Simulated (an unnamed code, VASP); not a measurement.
Two plane-wave programs on CaI

The input INCAR:

```
SYSTEM = CaI
ALGO = Normal ; EDIFF = 1E-6
ENCUT = 500 ; GGA = CA
GGA_COMPAT = .FALSE. ; ISIF = 2
ISMEAR = 1 ; LASPH = .TRUE.
LCHARG = .FALSE. ; LREAL = .FALSE.
LWAVE = .FALSE. ; NBANDS = 16
NELM = 120 ; PREC = Accurate
SIGMA = 0.05
```

KPOINTS

```
k-points
0
G
  8 8 6
  0 0 0
```

File POSCAR:

```
CaI
1.0
    4.1096267857      0.0000000000      0.0000000000
   -2.0548133929      3.5590417268      0.0000000000
    0.0000000000      0.0000000000      4.5351843764
Ca I
1 1
Direct
    0.0000000000      0.0000000000      0.5000000000
    0.6666666667      0.3333333333      0.0000000000
```

Input for the unnamed code:

```yaml
crystal:
  lattice:
    - [4.1096267857108035, 0.0, 0.0]
    - [-2.0548133928554018, 3.5590417267779877, 0.0]
    - [0.0, 0.0, 4.535184376449078]
  atoms:
    - { symbol: Ca, position: [0.0, 0.0, 0.5] }
    - { symbol: I, position: [0.6666666666666666, 0.3333333333333333, 0.0] }
basis:
  ecutwfc: 500.0
kpoints:
  mp_grid:
    grid: [8, 8, 6]
hamiltonian:
  xc: lda
scf:
  occupations:
    method: cold
    width: 0.05
output:
  stress: true
```

Alike in both runs: task single point; functional LDA; k mesh 8 × 8 × 6; no spin polarisation.

|  | VASP | unnamed code |
| --- | --- | --- |
| version | VASP 6.6.1 | unnamed code |
| potentials or method | VASP PAW LDA potentials, release 64 (Ca_sv, I), cutoff 500 eV | plane waves, PAW |
| occupations | methfessel-paxton of order 1, width 0.05 eV | cold, width 0.05 eV |
| valence electrons in the cell | 17 | 27 |

```csv
,VASP,unnamed code,unnamed code less VASP
pressure (GPa),-2.6,-2.7,-0.06
"traceless stress, the component that is largest in VASP (GPa)",-0.05,-0.05,+0.007
```

LDA's correlation is that of Perdew and Zunger in VASP and of Perdew and Wang (1992) in the unnamed code. VASP's potentials hold 17 valence electrons a cell and the unnamed code's 27, so a difference there can come from the potentials and not from the codes.

Neither program's run includes spin-orbit coupling.
